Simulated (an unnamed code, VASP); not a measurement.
## In3BiP2 in VASP and in the unnamed code

```
CELL_PARAMETERS angstrom
4.49117 0.00000 0.00000
-2.24559 3.88947 0.00000
0.00000 0.00000 11.14104
ATOMIC_POSITIONS crystal
P 0.00000 0.00000 0.01468
P 0.33333 0.66667 0.32212
Bi 0.66667 0.33333 0.66068
In 0.33333 0.66667 0.08348
In 0.66667 0.33333 0.38935
In 0.00000 0.00000 0.77969
```

Alike in both runs: task single point; functional PBE; k mesh 6 × 6 × 2; occupations fermi-dirac, width 0.02 eV; no spin polarisation.

|  | VASP | unnamed code |
| --- | --- | --- |
| version | VASP 6.6.1 | unnamed code |
| potentials or method | VASP PAW PBE potentials, release 64 (P, Bi_d, In_d) | plane waves, PAW |
| plane-wave cutoff (eV) | 520 | 420 |
| valence electrons in the cell | 64 | 64 |

```tsv
	VASP	unnamed code	unnamed code less VASP
pressure (GPa)	-2.4	-2.3	+0.03
rms of the force components (eV/Å)	0.042	0.042	-0.0003
```

Atom by atom the forces differ by 0.002 eV/Å (rms over components).

Neither program's run includes spin-orbit coupling.

Cost of the runs:

- unnamed code: 4.7 s of wall time on 2 threads of an Arm Neoverse V1, started by `dft run input.yaml --threads 2 --pin off --max-ram 3686MiB --backend cpu --events-out ev --progress --plain --runs-dir out`.

Each run was timed once on a shared host, so it is rough. A run may also have computed things that aren't shown. The unnamed code was a development build. These times show the scale of the cost.
